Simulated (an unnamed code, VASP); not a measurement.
## In2Se3 in VASP and in the unnamed code

File INCAR:

```
SYSTEM = In2Se3
  ALGO = Normal
  DIPOL = 0.5 0.5 0.589
  EDIFF = 1E-6
  ENCUT = 400
  GGA = RE
  GGA_COMPAT = .FALSE.
  IDIPOL = 3
  ISIF = 2
  ISMEAR = 0
  IVDW = 12
  LASPH = .TRUE.
  LCHARG = .TRUE.
  LDIPOL = .TRUE.
  LELF = .TRUE.
  LREAL = .FALSE.
  LVACPOTAV = .TRUE.
  LVHAR = .TRUE.
  LWAVE = .FALSE.
  NBANDS = 30
  NELM = 120
  NELMDL = -8
  PREC = Accurate
  SIGMA = 0.04
```

The input KPOINTS:

```
k-points
0
G
  12 12 1
  0 0 0
```

POSCAR

```
In2Se3
1.0
    4.0439145151      0.0000000000      0.0000000000
   -2.0219572575      3.5021327008      0.0000000000
    0.0000000000      0.0000000000     26.6000000000
Se In
3 2
Direct
    0.3333333333      0.6666666667      0.4586924478
    0.6666666667      0.3333333333      0.6013143380
    0.3333333333      0.6666666667      0.7145273213
    0.6666666667      0.3333333333      0.5064874482
    0.0000000000      0.0000000000      0.6641932280
```

Input for the unnamed code:

```yaml
crystal:
  lattice:
    - [4.0439145151, 0.0, 0.0]
    - [-2.0219572575, 3.5021327008, 0.0]
    - [0.0, 0.0, 26.6]
  atoms:
    - { symbol: Se, position: [0.3333333333, 0.6666666667, 0.4586924478] }
    - { symbol: In, position: [0.6666666667, 0.3333333333, 0.5064874482] }
    - { symbol: Se, position: [0.6666666667, 0.3333333333, 0.601314338] }
    - { symbol: In, position: [0.0, 0.0, 0.664193228] }
    - { symbol: Se, position: [0.3333333333, 0.6666666667, 0.7145273213] }
basis:
  ecutwfc: 420
kpoints:
  mp_grid: { grid: [12, 12, 1] }
hamiltonian:
  xc: revpbe
  dispersion: d3bj
  pseudopotentials: { kind: paw, paw: { folder: soft_1 } }
scf:
  occupations: { method: gaussian, width: 0.04 }
  n_extra_bands: 7
  max_iter: 160
output:
  forces: true
  eigenvalues: true
  write_density: true
  write_potential: true
  elf: true
  volumetric_format: npy
efield:
  axis: 3
  dipole_correction: true
```

Alike in both runs: task single point; functional revPBE; dispersion D3(BJ); k mesh 12 × 12 × 1; occupations gaussian, width 0.04 eV; no spin polarisation.

|  | VASP | unnamed code |
| --- | --- | --- |
| version | VASP 6.6.1 | unnamed code |
| potentials or method | VASP PAW PBE potentials, release 64 (Se, In_d), cutoff 400 eV | scalar-relativistic, plane waves, PAW |
| valence electrons in the cell | 44 | 74 |

```tsv
	VASP	unnamed code	unnamed code less VASP
gap on the k mesh at the Fermi level (eV)	0.91	0.92	+0.011
least direct gap on the mesh (eV)	0.97	0.99	+0.014
rms of the force components (eV/Å)	0.004	0.005	+0.0008
```

VASP's potentials were made for PBE, not for revPBE. VASP's potentials hold 44 valence electrons a cell and the unnamed code's 74, so a difference there can come from the potentials and not from the codes. The unnamed code's warnings: xc potential rough in thin density.

How long it took:

- unnamed code: 14 s of wall time on 2 threads of an Intel Xeon 6975P-C (Granite Rapids), started by `dft run input.yaml --threads 2 --pin off --max-ram 5120MiB --backend cpu --events-out ev --progress --plain --runs-dir out`.

Each time is that of a single run on a host shared with other jobs, which can slow it. A time includes anything else that the run computed. The unnamed code was a development build.
